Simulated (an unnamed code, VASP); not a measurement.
SrTiO3: VASP beside the unnamed code

The input POSCAR:

```
SrTiO3
1.0
    3.9068515030      0.0000000000      0.0000000000
    0.0000000000      3.9068515030      0.0000000000
    0.0000000000      0.0000000000      3.9068515030
Sr Ti O
1 1 3
Direct
    0.0000000000      0.0000000000      0.0000000000
    0.5000000000      0.5000000000      0.5000000000
    0.5000000000      0.0000000000      0.5000000000
    0.5000000000      0.5000000000      0.0000000000
    0.0000000000      0.5000000000      0.5000000000
```

File INCAR.step1:

```
PREC = Accurate ; ENCUT = 520
EDIFF = 1E-5 ; ISMEAR = 0
SIGMA = 0.01 ; LREAL = False
LASPH = True ; NELM = 80
ALGO = Normal ; ISIF = 2
LWAVE = True ; LCHARG = False
NBANDS = 28 ; GGA = PE
```

File INCAR.step2:

```
PREC = Accurate ; ENCUT = 520
EDIFF = 1E-7 ; ISMEAR = 0
SIGMA = 0.01 ; LREAL = False
LASPH = True ; NELM = 80
ALGO = Normal ; ISIF = 2
LWAVE = False ; LCHARG = False
GGA = PE ; LHFCALC = True
HFSCREEN = 0.2079 ; PRECFOCK = Fast
NBANDS = 28 ; ISTART = 1
```

Contents of KPOINTS:

```
regular mesh
0
Gamma
  4 4 4
```

Input for the unnamed code:

```yaml
crystal:
  lattice:
    - [3.906851503, 0.0, 0.0]
    - [0.0, 3.906851503, 0.0]
    - [0.0, 0.0, 3.906851503]
  atoms:
    - { symbol: Sr, position: [0.0, 0.0, 0.0] }
    - { symbol: Ti, position: [0.5, 0.5, 0.5] }
    - { symbol: O, position: [0.5, 0.0, 0.5] }
    - { symbol: O, position: [0.5, 0.5, 0.0] }
    - { symbol: O, position: [0.0, 0.5, 0.5] }
kpoints:
  mp_grid: { grid: [4, 4, 4] }
  band_path:
    path: [[0.0, 0.0, 0.0], [0.0, 0.5, 0.0], [0.5, 0.5, 0.0], [0.5, 0.5, 0.5]]
    npoints: 1
hamiltonian:
  xc: hse06
scf:
  occupations: { method: fixed }
  n_extra_bands: 5
output:
  forces: true
  stress: true
  eigenvalues: true
```

Alike in both runs: task single point; functional HSE06; k mesh 4 × 4 × 4; no spin polarisation.

|  | VASP | unnamed code |
| --- | --- | --- |
| version | VASP 6.6.1 | unnamed code |
| potentials or method | VASP PAW PBE potentials, release 64 (Sr_sv, Ti_sv, O) | plane waves, PAW |
| plane-wave cutoff (eV) | 520 | 420 |
| occupations | gaussian, width 0.01 eV | fixed |
| valence electrons in the cell | 40 | 40 |

VASP gave:

| Item | Value |
| --- | --- |
| gap on the k mesh at the Fermi level (eV) | 3.29 |
| pressure (GPa) | -1.1 |

Problem. Which values does the unnamed code return?

Solution. gap on the k mesh at the Fermi level (eV): 3.32; pressure (GPa): -1.7.

The unnamed code's warnings: stress exchange threshold loose, stress scf threshold loose.

Run times:

- unnamed code: 20 s of wall time on 4 threads of an Arm Neoverse V1, started by `dft run input.yaml --threads 4 --pin off --max-ram 5529MiB --backend cpu --events-out ev --progress --plain --runs-dir out`.

Each run was timed once on a shared host, so it is rough. A time includes anything else that the run computed. The unnamed code was a development build.
